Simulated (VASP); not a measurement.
# BaFeO3 in VASP: single point with LDA+U

Aim: the single point of BaFeO3 with LDA+U.

All numbers are computed with VASP 6.6.1; they aren't measurements. Logs are shortened: lines on timing, memory, paths and dates and some standing lists are left out, and cuts for length are marked.

## 1. The cell of the first run

The typed cell holds 10 atoms: a = 5.599 Å, b = 5.599 Å, c = 4.828 Å, α = 90.00°, β = 90.00°, γ = 60.00°.

## 2. Single point, LDA+U

Input file POSCAR:

```
BaFeO3
1.0
    2.7995551700      4.8489686400      0.0000000000
   -2.7995551700      4.8489686400      0.0000000000
    0.0000000000      0.0000000000      4.8278546300
O Ba Fe
6 2 2
Direct
    0.8333300000      0.8333300000      0.2500000000
    0.1666700000      0.6666600000      0.7500000000
    0.3333400000      0.8333300000      0.2500000000
    0.1666700000      0.1666700000      0.7500000000
    0.8333300000      0.3333400000      0.2500000000
    0.6666600000      0.1666700000      0.7500000000
    0.3333000000      0.3334000000      0.2500000000
    0.6666000000      0.6667000000      0.7500000000
    0.0000000000      0.0000000000      0.0000000000
    0.0000000000      0.0000000000      0.5000000000
```

Input file INCAR.step1:

```
PREC = Accurate ; ENCUT = 520
EDIFF = 1E-6 ; ISMEAR = -1
SIGMA = 0.1 ; LREAL = False
LASPH = True ; NELM = 200
ALGO = Normal ; ISIF = 2
LWAVE = False ; LCHARG = True
LMAXMIX = 4 ; LDAU = True
LDAUTYPE = 2 ; LDAUL = 1 -1 2
LDAUU = 2.3 0 1.35 ; LDAUJ = 0 0 0
LDAUPRINT = 1 ; GGA = CA
NBANDS = 47 ; GGA_COMPAT = False
NEDOS = 2001 ; LORBIT = 11
KPAR = 4
```

Input file KPOINTS.step1:

```
regular mesh
0
Gamma
  7 7 7
```

Input file INCAR.step2:

```
PREC = Accurate ; ENCUT = 520
EDIFF = 1E-6 ; ISMEAR = -5
SIGMA = 0.1 ; LREAL = False
LASPH = True ; NELM = 200
ALGO = Normal ; ISIF = 2
LWAVE = False ; LCHARG = False
LMAXMIX = 4 ; LDAU = True
LDAUTYPE = 2 ; LDAUL = 1 -1 2
LDAUU = 2.3 0 1.35 ; LDAUJ = 0 0 0
LDAUPRINT = 1 ; GGA = CA
LORBIT = 11 ; NEDOS = 1001
ICHARG = 11 ; GGA_COMPAT = False
KPAR = 4
```

Input file KPOINTS.step2:

```
regular mesh
0
Gamma
  11 11 11
```

Potentials or basis: VASP PAW LDA potentials, release 64 (O, Ba_sv, Fe).

On the command line:

```sh
> cat potpaw_LDA.64/O/POTCAR potpaw_LDA.64/Ba_sv/POTCAR potpaw_LDA.64/Fe/POTCAR > POTCAR
> cp INCAR.step1 INCAR
> cp KPOINTS.step1 KPOINTS
> mpirun -np 4 vasp_std > vasp.out
> cp INCAR.step2 INCAR
> cp KPOINTS.step2 KPOINTS
> mpirun -np 4 vasp_std > vasp.out
```

OUTCAR:

```text
PREC = Accurate
   ENCUT = 520
   EDIFF = 1E-6
   ISMEAR = -5
   LREAL = False
   LASPH = True
   NELM = 200
   ISIF = 2
   GGA = CA
   LORBIT = 11
   ICHARG = 11

 ion  position               nearest neighbor table
   1  0.833  0.833  0.250-   9 2.02  10 2.02   7 2.80   7 2.80   8 2.91   8 2.91
   2  0.167  0.667  0.750-   9 2.02  10 2.02   8 2.80   8 2.80   7 2.90   7 2.90
   3  0.333  0.833  0.250-   9 2.02  10 2.02   7 2.80   7 2.80   8 2.90   8 2.90
   4  0.167  0.167  0.750-   9 2.02  10 2.02   8 2.80   8 2.80   7 2.91   7 2.91
   5  0.833  0.333  0.250-   9 2.02  10 2.02   7 2.80   7 2.80   8 2.91   8 2.91
   6  0.667  0.167  0.750-   9 2.02  10 2.02   8 2.80   8 2.80   7 2.91   7 2.91
   7  0.333  0.333  0.250-   3 2.80   1 2.80   5 2.80   5 2.80   3 2.80   1 2.80   2 2.90   2 2.90
                             4 2.91   4 2.91   6 2.91   6 2.91   9 3.45  10 3.45   9 3.45  10 3.45
   8  0.667  0.667  0.750-   2 2.80   4 2.80   6 2.80   6 2.80   2 2.80   4 2.80   3 2.90   3 2.90
                             1 2.91   1 2.91   5 2.91   5 2.91   9 3.45  10 3.45   9 3.45  10 3.45
   9  0.000  0.000  0.000-   1 2.02   4 2.02   3 2.02   2 2.02   5 2.02   6 2.02  10 2.41  10 2.41
                             8 3.45   7 3.45   8 3.45   7 3.45   8 3.45   7 3.45
  10  0.000  0.000  0.500-   1 2.02   4 2.02   3 2.02   2 2.02   5 2.02   6 2.02   9 2.41   9 2.41
                             8 3.45   7 3.45   8 3.45   7 3.45   8 3.45   7 3.45

  LATTYP: Found a hexagonal cell.
 ALAT       =     5.5991076094
 C/A-ratio  =     0.8622543031

  Lattice vectors:

 A1 = (   2.7995551700,  -4.8489686400,   0.0000000000)
 A2 = (   2.7995551700,   4.8489686400,   0.0000000000)
 A3 = (   0.0000000000,   0.0000000000,   4.8278546300)

Analysis of symmetry for initial positions (statically):
=====================================================================
 Subroutine PRICEL returns:
 Original cell was already a primitive cell.

 Routine SETGRP: Setting up the symmetry group for a
 hexagonal supercell.

 Subroutine GETGRP returns: Found  4 space group operations
 (whereof  2 operations were pure point group operations)
 out of a pool of 24 trial point group operations.

The static configuration has the point symmetry C_2 .
 The point group associated with its full space group is C_2v.
[... 233 lines left out ...]
  o =  0.6220  v =  0.0000  0.0000  0.0000  0.0000  0.0000  0.0000 -0.0000 -1.0000  0.0000 -0.0000      0.0000  0.0000  0.0000  0.0000  0.0000  0.0000  0.0000  0.0000  0.0000  0.0000
  o =  0.6220  v =  0.0000 -0.0000 -1.0000  0.0000 -0.0000  0.0000  0.0000  0.0000  0.0000  0.0000      0.0000  0.0000  0.0000  0.0000  0.0000  0.0000  0.0000  0.0000  0.0000  0.0000
  o =  0.7925  v = -0.7363  0.0000  0.0000 -0.6766  0.0000  0.0000  0.0000  0.0000  0.0000  0.0000      0.0000  0.0000  0.0000  0.0000  0.0000  0.0000  0.0000  0.0000  0.0000  0.0000
  o =  0.7925  v =  0.0000  0.0000  0.0000  0.0000  0.0000 -0.7363  0.0000  0.0000 -0.6766  0.0000      0.0000  0.0000  0.0000  0.0000  0.0000  0.0000  0.0000  0.0000  0.0000  0.0000
  o =  0.7925  v =  0.0000  0.6766 -0.0000  0.0000  0.7364  0.0000  0.0000  0.0000  0.0000  0.0000      0.0000  0.0000  0.0000  0.0000  0.0000  0.0000  0.0000  0.0000  0.0000  0.0000
  o =  0.7925  v =  0.0000  0.0000  0.0000  0.0000  0.0000  0.0000  0.6766 -0.0000  0.0000  0.7364      0.0000  0.0000  0.0000  0.0000  0.0000  0.0000  0.0000  0.0000  0.0000  0.0000

 number of electron      71.9999987 magnetization

 Free energy of the ion-electron system (eV)
  ---------------------------------------------------
  ext. energy  EPLUGINS =         0.00000000
  ---------------------------------------------------
  free energy    TOTEN  =       -62.57618446 eV

  energy without entropy =      -62.57618446  energy(sigma->0) =      -62.57618446

 E-fermi :   2.3714     XC(G=0): -11.4775

 val. band max:        2.3728570622   @ k =  -0.1818   0.1818   0.0909
 cond. band min:       2.3655412446   @ k =   0.3636   0.1818   0.4545
 fundamental gap:     -0.0073158176
 Fermi energy:         2.3713734607

 k-point     1 :       0.0000    0.0000    0.0000
  band No.  band energies     occupation
      1     -22.7998      2.00000
      2     -22.5662      2.00000
      3     -14.9915      2.00000
      4     -14.1570      2.00000
      5     -14.0481      2.00000
      6     -14.0480      2.00000
[... 1093 lines left out ...]
     42       4.7500      0.00000
     43       8.6694      0.00000

 [... further k-points ...]
[... 5 lines left out ...]
  --------------------------------------------------------------------------------------
  -------------------------------------------------------------------------------------
  Total      -14.8112294    -14.8101992    -18.4339829      0.0000000      0.0000000      0.0000000
  in kB     -181.0419025   -181.0293102   -225.3238570      0.0000000      0.0000000      0.0000000
  external PRESSURE =    -195.7983566 kB  Pullay stress =       0.0000000 kB

 VOLUME and BASIS-vectors are now :
 -----------------------------------------------------------------------------
  energy-cutoff  :      520.00
  volume of cell :      131.08
      direct lattice vectors                 reciprocal lattice vectors
     2.799555170  4.848968640  0.000000000     0.178599802  0.103114711  0.000000000
    -2.799555170  4.848968640  0.000000000    -0.178599802  0.103114711  0.000000000
     0.000000000  0.000000000  4.827854630     0.000000000  0.000000000  0.207131340

 POSITION                                       TOTAL-FORCE (eV/Angst)
 -----------------------------------------------------------------------------------
      0.00000      8.08158      1.20696        -0.000403      3.373839     -0.000000
     -1.39975      4.04079      3.62089        -2.922350      1.686636      0.000000
     -1.39975      5.65715      1.20696        -2.922350     -1.686636      0.000000
      0.00000      1.61636      3.62089        -0.000403     -3.373839      0.000000
      1.39975      5.65715      1.20696         2.922186     -1.687007      0.000000
      1.39975      4.04079      3.62089         2.922186      1.687007     -0.000000
     -0.00028      3.23281      1.20696         0.001436     -0.001235      0.000000
     -0.00028      6.46513      3.62089         0.001436      0.001235      0.000000
      0.00000      0.00000      0.00000        -0.000868     -0.000000      0.000000
      0.00000      0.00000      2.41393        -0.000868     -0.000000      0.000000
 -----------------------------------------------------------------------------------
    total drift:                                0.000008      0.000000     -0.000000

  FREE ENERGIE OF THE ION-ELECTRON SYSTEM (eV)
  ---------------------------------------------------
  free  energy   TOTEN  =       -62.5761844628 eV

  energy  without entropy=      -62.5761844628  energy(sigma->0) =      -62.57618446

 total charge

# of ion       s       p       d       tot
------------------------------------------
    1        1.565   3.312   0.000   4.877
    2        1.565   3.312   0.000   4.877
    3        1.565   3.312   0.000   4.877
    4        1.565   3.312   0.000   4.877
    5        1.565   3.312   0.000   4.877
    6        1.565   3.312   0.000   4.877
    7        2.000   5.619   0.280   7.899
    8        2.000   5.619   0.280   7.899
    9        0.396   0.598   6.172   7.166
   10        0.396   0.598   6.172   7.166
--------------------------------------------------
tot         14.181  32.306  12.905  59.392
```

Wall time 4 min (4 MPI ranks of Intel Xeon Platinum 8488C (Sapphire Rapids), shared host); peak memory 0.95 GiB.

Results:

* Valence electrons inside the program's atomic spheres: O 4.88; Ba 7.90; Fe 7.17

Levels at points of the mesh, in eV from the Fermi level:
| k point | band 32 | band 33 | band 34 | band 35 | band 36 | band 37 | band 38 | band 39 | band 40 | band 41 |
| --- | --- | --- | --- | --- | --- | --- | --- | --- | --- | --- |
| (0.00, 0.00, 0.00) | -0.75 | -0.68 | -0.65 | -0.65 | 0.12 | 0.12 | 0.74 | 1.45 | 1.45 | 2.43 |

Eigenvalues of the final occupation matrices:
| site | spin | trace | eigenvalues |
| --- | --- | --- | --- |
| site 9 d | 1 | 3.10 | 0.45 0.45 0.62 0.79 0.79 |
| site 9 d | 2 | 3.10 | 0.45 0.45 0.62 0.79 0.79 |
| site 10 d | 1 | 3.10 | 0.45 0.45 0.62 0.79 0.79 |
| site 10 d | 2 | 3.10 | 0.45 0.45 0.62 0.79 0.79 |

Caveat: spin-orbit coupling is left out, which moves the levels of the heavy elements; the run has no spin polarisation; U without spin polarisation on a metal has little footing; tetrahedron occupations give inexact forces and stress in metals.
